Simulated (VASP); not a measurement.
# Zn (I4_1/amd) in VASP: notebook

The runs below take Zn through relaxation of cell and atoms, single point, with PBEsol.

Everything below comes from runs of VASP 6.6.1. Logs are shortened: lines on timing, memory, paths and dates and some standing lists are left out, and cuts for length are marked.

## Step 1: The cell of the first run

It takes space group I4_1/amd (No. 141, tetragonal). The conventional cell has a = 5.443 Å, b = 5.443 Å, c = 2.870 Å, α = 90.00°, β = 90.00°, γ = 90.00°. Zn (site symmetry -4m2) has 10 Zn at 2.81 to 3.47 Å within 3.7 Å.

## Step 2: Relaxation of cell and atoms, PBEsol

INCAR reads:

```
SYSTEM = Zn
ALGO = Normal
EDIFF = 1E-7
EDIFFG = -0.05
ENCUT = 500
GGA = PS
GGA_COMPAT = .FALSE.
IBRION = 2
ISIF = 3
ISMEAR = 0
LASPH = .TRUE.
LCHARG = .FALSE.
LREAL = .FALSE.
LWAVE = .FALSE.
NELM = 120
NELMIN = 4
NSW = 80
PREC = Accurate
SIGMA = 0.1
```

KPOINTS reads:

```
k-points
0
G
  8 8 8
  0 0 0
```

POSCAR reads:

```
Zn
1.0
   -2.7216306546      2.7216306546      1.4347915614
    2.7216306546     -2.7216306546      1.4347915614
    2.7216306546      2.7216306546     -1.4347915614
Zn
2
Direct
    0.7500000000      0.2500000000      0.5000000000
    0.0000000000      0.0000000000      0.0000000000
```

Potentials or basis: VASP PAW PBE potentials, release 64 (Zn).

Started as:

```bash
cat potpaw_PBE.64/Zn/POTCAR > POTCAR
mpirun -np 1 vasp_std > vasp.out
```

OUTCAR:

```text
SYSTEM = Zn
   EDIFF = 1E-7
   EDIFFG = -0.05
   ENCUT = 500
   GGA = PS
   IBRION = 2
   ISIF = 3
   ISMEAR = 0
   LASPH = .TRUE.
   LREAL = .FALSE.
   NELM = 120
   NELMIN = 4
   NSW = 80
   PREC = Accurate

 ion  position               nearest neighbor table
   1  0.750  0.250  0.500-   2 2.81   2 2.81   2 2.81   2 2.81
   2  0.000  0.000  0.000-   1 2.81   1 2.81   1 2.81   1 2.81

  LATTYP: Found a body centered tetragonal cell.
 ALAT       =     5.4432613092
 C/A-ratio  =     0.5271808498

  Lattice vectors:

 A1 = (  -2.7216306546,   2.7216306546,   1.4347915614)
 A2 = (   2.7216306546,  -2.7216306546,   1.4347915614)
 A3 = (   2.7216306546,   2.7216306546,  -1.4347915614)

Analysis of symmetry for initial positions (statically):
=====================================================================
 Subroutine PRICEL returns:
 Original cell was already a primitive cell.

 Routine SETGRP: Setting up the symmetry group for a
 body centered tetragonal supercell.

 Subroutine GETGRP returns: Found 16 space group operations
 (whereof  8 operations were pure point group operations)
 out of a pool of 16 trial point group operations.

The static configuration has the point symmetry D_2d.
 The point group associated with its full space group is D_4h.

Analysis of symmetry for dynamics (positions and initial velocities):
=====================================================================
 Subroutine PRICEL returns:
 Original cell was already a primitive cell.

 Routine SETGRP: Setting up the symmetry group for a
 body centered tetragonal supercell.

 Subroutine GETGRP returns: Found 16 space group operations
 (whereof  8 operations were pure point group operations)
 out of a pool of 16 trial point group operations.

The dynamic configuration has the point symmetry D_2d.
 The point group associated with its full space group is D_4h.

 Subroutine INISYM returns: Found 16 space group operations
 (whereof  8 operations are pure point group operations),
 and found     1 'primitive' translations

----------------------------------------------------------------------------------------

                                     Primitive cell

  volume of cell :      42.5116

  direct lattice vectors                    reciprocal lattice vectors
    -2.721630655  2.721630655  1.434791561     0.000000000  0.183713392  0.348482674
     2.721630655 -2.721630655  1.434791561     0.183713392  0.000000000  0.348482674
     2.721630655  2.721630655 -1.434791561     0.183713392  0.183713392  0.000000000

  length of vectors
     4.107696881  4.107696881  4.107696881     0.393942616  0.393942616  0.259809971

  position of ions in fractional coordinates (direct lattice)
     0.750000000  0.250000000  0.500000000
     0.000000000  0.000000000  0.000000000

  ion indices of the primitive-cell ions
   primitive index   ion index
                 1           1
                 2           2

----------------------------------------------------------------------------------------

 KPOINTS: k-points

Automatic generation of k-mesh.
 Grid dimensions read from file:
 generate k-points for:    8    8    8

 Generating k-lattice:

  Cartesian coordinates                     Fractional coordinates (reciprocal lattice)
     0.000000000  0.022964174  0.043560334     0.125000000  0.000000000  0.000000000
     0.022964174  0.000000000  0.043560334     0.000000000  0.125000000  0.000000000
     0.022964174  0.022964174  0.000000000     0.000000000  0.000000000  0.125000000

  Length of vectors
     0.049242827  0.049242827  0.032476246

  Shift w.r.t. Gamma in fractional coordinates (k-lattice)
     0.000000000  0.000000000  0.000000000

 Subroutine IBZKPT returns following result:
 ===========================================

 Found     59 irreducible k-points:

 Following reciprocal coordinates:
            Coordinates               Weight
  0.000000  0.000000  0.000000      1.000000
  0.125000  0.000000  0.000000      8.000000
  0.250000  0.000000  0.000000      8.000000
  0.375000  0.000000  0.000000      8.000000
  0.500000  0.000000  0.000000      4.000000
  0.125000  0.125000  0.000000      8.000000
[... 16 lines left out ...]
  0.250000  0.125000  0.125000     16.000000
  0.375000  0.125000  0.125000      8.000000
 [... further k-points ...]
   k-points           NKPTS =     59   k-points in BZ     NKDIM =     59   number of bands    NBANDS=     16
   number of dos      NEDOS =    301   number of ions     NIONS =      2
   total plane-waves  NPLWV =  27000
   dimension x,y,z NGX =    30 NGY =   30 NGZ =   30
   dimension x,y,z NGXF=    60 NGYF=   60 NGZF=   60
   ions per type =               2
   NGX,Y,Z   is equivalent  to a cutoff of  12.14, 12.14, 12.14 a.u.
   NGXF,Y,Z  is equivalent  to a cutoff of  24.28, 24.28, 24.28 a.u.
 SYSTEM =  Zn
   PREC   = accura    normal or accurate (medium, high low for compatibility)
   ISTART =      0    job   : 0-new  1-cont  2-samecut
   ICHARG =      2    charge: 1-file 2-atom 10-const
   ISPIN  =      1    spin polarized calculation?
   LNONCOLLINEAR =      F non collinear calculations
   LSORBIT =      F    spin-orbit coupling
   LASPH  =      T    aspherical Exc in radial PAW
   ENCUT  =  500.0 eV  36.75 Ry    6.06 a.u.   7.49  7.49  7.49*2*pi/ulx,y,z
   NELM   =    120;   NELMIN=  4; NELMDL= -5     # of ELM steps
   EDIFF  = 0.1E-06   stopping-criterion for ELM
   LREAL  =      F    real-space projection
   EDIFFG = -.5E-01   stopping-criterion for IOM
   NSW    =     80    number of steps for IOM
   IBRION =      2    ionic relax: 0-MD 1-quasi-New 2-CG
   NFREE  =      1    steps in history (QN), initial steepest desc. (CG)
   ISIF   =      3    stress and relaxation
   ISYM   =      2    0-nonsym 1-usesym 2-fastsym
   POTIM  = 0.5000    time-step for ionic-motion
   TEBEG  =    0.0;   TEEND  =   0.0 temperature during run
   PSTRESS=    0.0 pullay stress
   NELECT =      24.0000    total number of electrons
   NUPDOWN=      -1.0000    fix difference up-down
   EMIN   =  10.00;   EMAX   =-10.00  energy-range for DOS
   EFERMI =   0.00;   METHOD = LEGACY
   ISMEAR =     0;   SIGMA  =   0.10  broadening in eV -4-tet -1-fermi 0-gaus
   EFERMI_NEDOS =   21; number of points for ismear=-14 and -15
   IALGO  =     38    algorithm
   IMIX   =      4    mixing-type and parameters
     AMIX     =   0.40;   BMIX     =  1.00
     AMIX_MAG =   1.60;   BMIX_MAG =  1.00
  volume/ion in A,a.u.               =      21.26       143.44
  Fermi-wavevector in a.u.,A,eV,Ry     =   1.353037  2.556868 24.908292  1.830708
  Thomas-Fermi vector in A             =   2.480325
   LORBIT       =      0    0 simple, 1 ext, 2 COOP (PROOUT), +10 PAW based schemes
   GGA     = PS    functional components
   LHFCALC =     F    Hartree Fock is set to
   AEXX    =    0.0000 exact exchange contribution
   IVDW    =     0    specifies the selected vdW correction
   LEPSILON=     F    determine dielectric tensor
   LRPA    =     F    only Hartree local field effects (RPA)
 conjugate gradient relaxation of ions
 non-spin polarized calculation
 Gauss-broadening in eV      SIGMA  =   0.10
  energy-cutoff  :      500.00
  volume of cell :       42.51
 maximum number of plane-waves:      1105
 NGX is ok and might be reduce to    30
   NGX = 15   NGY = 15   NGZ = 15

--------------------------------------- Ionic step        1  -------------------------------------------

 number of electron      23.9999966 magnetization

 Free energy of the ion-electron system (eV)
  ---------------------------------------------------
  ext. energy  EPLUGINS =         0.00000000
  ---------------------------------------------------
  free energy    TOTEN  =        -2.33097460 eV

  energy without entropy =       -2.32706576  energy(sigma->0) =       -2.32902018

------------------------ aborting loop because EDIFF is reached ----------------------------------------

  FORCE on cell =-STRESS in cart. coord.  units (eV):
  Direction    XX          YY          ZZ          XY          YZ          ZX
  --------------------------------------------------------------------------------------
  -------------------------------------------------------------------------------------
  Total       -1.9486216     -1.9486216     -2.9006448      0.0000000      0.0000000      0.0000000
  in kB      -73.4397015    -73.4397015   -109.3195789      0.0000000      0.0000000      0.0000000
  external PRESSURE =     -85.3996606 kB  Pullay stress =       0.0000000 kB
[... 201 lines left out ...]
  energy  without entropy=       -2.7284574911  energy(sigma->0) =       -2.73064575

--------------------------------------- Ionic step        7  -------------------------------------------

 number of electron      23.9999982 magnetization

 Free energy of the ion-electron system (eV)
  ---------------------------------------------------
  ext. energy  EPLUGINS =         0.00000000
  ---------------------------------------------------
  free energy    TOTEN  =        -2.73393492 eV

  energy without entropy =       -2.72959340  energy(sigma->0) =       -2.73176416

 E-fermi :   2.4868     XC(G=0): -11.3578

 val. band max:        2.4826834285   @ k =  -0.3750  -0.3750   0.2500
 cond. band min:       2.5033676307   @ k =  -0.1250   0.1250   0.1250
 fundamental gap:      0.0206842022
 Fermi energy:         2.4867746617

 k-point     1 :       0.0000    0.0000    0.0000
  band No.  band energies     occupation
      1      -7.4633      2.00000
      2      -5.7322      2.00000
      3      -5.6845      2.00000
      4      -5.6404      2.00000
      5      -5.5853      2.00000
      6      -4.5795      2.00000
[... 8 lines left out ...]
     15       8.5775      0.00000
     16      15.2147      0.00000
[... 420 lines left out ...]
  band No.  band energies     occupation
      1      -5.6575      2.00000
      2      -5.5968      2.00000
      3      -5.4675      2.00000
      4      -5.2295      2.00000
      5      -5.0959      2.00000
      6      -4.8724      2.00000
[... 8 lines left out ...]
     15       9.8476      0.00000
     16      11.0073      0.00000

 [... further k-points ...]
[... 5 lines left out ...]
  --------------------------------------------------------------------------------------
  -------------------------------------------------------------------------------------
  Total        0.0289245      0.0289245      0.0436816      0.0000000      0.0000000      0.0000000
  in kB        1.4385126      1.4385126      2.1724348      0.0000000      0.0000000      0.0000000
  external PRESSURE =       1.6831533 kB  Pullay stress =       0.0000000 kB
[... 17 lines left out ...]
  FREE ENERGIE OF THE ION-ELECTRON SYSTEM (eV)
  ---------------------------------------------------
  free  energy   TOTEN  =        -2.7339349245 eV

  energy  without entropy=       -2.7295934030  energy(sigma->0) =       -2.73176416

 reached required accuracy - stopping structural energy minimisation
```

Wall time 3.9 min (1 thread of Intel Xeon 8481C, shared host); peak memory 0.19 GiB.

Results:

```
Free energy                           : -2.7339 eV
Relaxed volume                        : 16.11 Å³/atom
Relaxed cell                          : a = 3.806 Å, b = 3.806 Å, c = 3.806 Å, α = 96.14°, β = 96.14°, γ = 141.81°
Space group after relaxing (to 0.1 Å) : I4_1/amd (No. 141)
Energy gained by relaxing             : 201.5 meV/atom
Ionic steps                           : 7
Pressure after relaxing               : 0.2 GPa
Band gap on the k mesh                : zero (bands 12 and 13 overlap by 6.53 eV)
```

The path:
```tsv
step	energy change (eV)	largest force (eV/Å)	pressure (GPa)	volume (Å³)
1	0.0000	0.0000	-8.54	42.51
2	-0.3173	0.0000	-5.19	35.91
3	-0.3933	0.0000	-0.53	32.54
4	-0.3947	0.0000	0.57	31.98
5	-0.3947	0.0000	0.22	32.17
6	-0.4019	0.0000	0.13	32.20
7	-0.4030	0.0000	0.17	32.22
```

Final structure:
```
Zn
1.0
    -2.54329    2.54329    1.24512
     2.54329   -2.54329    1.24512
     2.54329    2.54329   -1.24512
Zn
2
Direct
  0.75000 0.25000 0.50000
  0.00000 0.00000 0.00000
```

Levels at points of the mesh, in eV from the Fermi level:
| k point | band 8 | band 9 | band 10 | band 11 | band 12 | band 13 | band 14 | band 15 | band 16 |
| --- | --- | --- | --- | --- | --- | --- | --- | --- | --- |
| (0.00, 0.00, 0.00) | -7.06 | -7.06 | -6.98 | -6.75 | 1.11 | 1.11 | 2.85 | 6.09 | 12.73 |
| (0.50, 0.00, 0.00) | -7.06 | -6.93 | -6.75 | -2.17 | -1.06 | 2.45 | 3.72 | 4.65 | 6.75 |
| (0.50, 0.50, 0.00) | -7.07 | -6.99 | -6.99 | -6.36 | -6.36 | 4.88 | 4.88 | 6.67 | 6.67 |
| (0.50, 0.50, 0.50) | -7.05 | -7.04 | -7.04 | -3.43 | -3.43 | -3.10 | -3.10 | 15.28 | 15.28 |

Caveat: the volume moved by over 15 % at a fixed basis, so the end points are rough; the PAW data sets were made with another functional, which shifts forces and pressure a little.

[end of part 1 of 2]

The gap in the log of VASP goes by the Fermi energy; the results here count the filled bands.